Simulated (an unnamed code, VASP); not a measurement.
**One calculation of Sc4SiN, two programs**

```
Sc Si N
1.0
     0.00000    4.41375    4.41375
     4.41375    0.00000    4.41375
     4.41375    4.41375    0.00000
Sc Si N
4 1 1
Direct
  0.60938 0.13021 0.13021
  0.13021 0.13021 0.13021
  0.13021 0.60938 0.13021
  0.13021 0.13021 0.60938
  0.50000 0.50000 0.50000
  0.00000 0.00000 0.00000
```

Alike in both runs: functional PBE; k mesh 4 × 4 × 4; occupations gaussian, width 0.1 eV; no spin polarisation.

The unnamed code relaxed the structure, and its values are those at the end. VASP's run is a single point on that final structure, the one shown.

```csv
,VASP,unnamed code
version,VASP 6.6.1,unnamed code
potentials or method,"VASP PAW PBE potentials, release 64 (Sc_sv, Si, N_h)","scalar-relativistic, plane waves, PAW"
plane-wave cutoff (eV),1330,420
valence electrons in the cell,53,53
```

The unnamed code gave:

| Property | Result |
| --- | --- |
| gap on the k mesh at the Fermi level (eV) | none |
| pressure (GPa) | 0.0 |
| rms of the force components (eV/Å) | 0.002 |

Task: Estimate VASP's values.

Result: gap on the k mesh at the Fermi level (eV): none; pressure (GPa): 0.2; rms of the force components (eV/Å): 0.038.

A gap of «none» marks a metal or a gap that the smearing closes.

Time and hardware:

|  | unnamed code | VASP |
| --- | --- | --- |
| wall time | 28 s | not given |
| run on | 1 thread | 1 core |
| processor | Intel Xeon Platinum 8375C (Ice Lake) | AMD EPYC 7R43 (Zen 3) |
| launch command | `dft run input.yaml --threads 1 --pin off --max-ram 2560MiB --backend cpu --events-out ev --progress --plain --runs-dir out` | `mpirun -np 1 vasp_std > vasp.out` |

Each run was timed once on a host shared with other jobs, which can slow it. The unnamed code's time covers its whole relaxation, of 10 steps. The unnamed code was a development build. These times show the scale of the cost.
